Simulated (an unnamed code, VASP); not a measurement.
**PbSeS in VASP and in the unnamed code**

INCAR

```
PREC     = Accurate       # precision mode
ENCUT    = 520            # plane-wave cutoff, eV
EDIFF    = 1E-6           # SCF threshold, eV
ISMEAR   = 0              # smearing method
SIGMA    = 0.01           # smearing width, eV
LREAL    = F              # projectors in reciprocal space
LASPH    = T              # aspherical terms in the spheres
NELM     = 80             # most SCF steps
ALGO     = Normal         # electronic algorithm
ISIF     = 2              # what is computed and relaxed
LWAVE    = F              # write WAVECAR
LCHARG   = F              # write CHGCAR
LDIPOL   = T            
IDIPOL   = 3            
DIPOL    = 0.5 0.5 0.299
GGA      = PE             # functional
NBANDS   = 20             # bands
```

KPOINTS

```
regular mesh
0
Gamma
  12 12 1
```

File POSCAR:

```
PbSeS
1.0
    3.8939893294      0.0000000000      0.0000000000
   -1.9469946647      3.3722936813      0.0000000000
    0.0000000000      0.0000000000     30.1315814032
Pb S Se
1 1 1
Direct
    0.0000000000      0.0000000000      0.3004201346
    0.3333333333      0.6666666667      0.3505144893
    0.6666666667      0.3333333333      0.2451351721
```

Input for the unnamed code:

```yaml
crystal:
  lattice:
    - [3.8939893294, 0.0, 0.0]
    - [-1.9469946647, 3.3722936813, 0.0]
    - [0.0, 0.0, 30.1315814032]
  atoms:
    - { symbol: Pb, position: [0.0, 0.0, 0.3004201346] }
    - { symbol: S, position: [0.3333333333, 0.6666666667, 0.3505144893] }
    - { symbol: Se, position: [0.6666666667, 0.3333333333, 0.2451351721] }
  periodic: [true, true, false]
kpoints:
  mp_grid: { grid: [12, 12, 1] }
  band_path:
    path:
      - [0.0, 0.0, 0.0]
      - [0.5, 0.0, 0.0]
      - [0.3333333333, 0.3333333333, 0.0]
      - [0.0, 0.5, 0.0]
    npoints: 1
hamiltonian:
  xc: pbe
scf:
  occupations: { method: fixed }
  n_extra_bands: 4
output:
  forces: true
  stress: true
  eigenvalues: true
```

Alike in both runs: task single point; functional PBE; k mesh 12 × 12 × 1; no spin polarisation.

```csv
,VASP,unnamed code
version,VASP 6.6.1,unnamed code
potentials or method,"VASP PAW PBE potentials, release 64 (Pb_d, S, Se)","plane waves, PAW"
plane-wave cutoff (eV),520,420
occupations,"gaussian, width 0.01 eV",fixed
valence electrons in the cell,26,36
```

```csv
,VASP,unnamed code,unnamed code less VASP
gap on the k mesh at the Fermi level (eV),0.29,0.29,+0.007
rms of the force components (eV/Å),0.125,0.122,-0.0030
```

Atom by atom the forces differ by 0.005 eV/Å (rms over components). VASP's potentials hold 26 valence electrons a cell and the unnamed code's 36, so a difference there can come from the potentials and not from the codes. The unnamed code's warnings: metallic iterate.

Neither program's run includes spin-orbit coupling.

Time and hardware:

- unnamed code: 10 s of wall time on 2 threads of an Arm Neoverse V2, started by `dft run input.yaml --threads 2 --pin off --max-ram 2764MiB --backend cpu --events-out ev --progress --plain --runs-dir out`.

Each run was timed once on a host shared with other jobs, which can slow it. A time includes anything else that the run computed. The unnamed code was a development build.
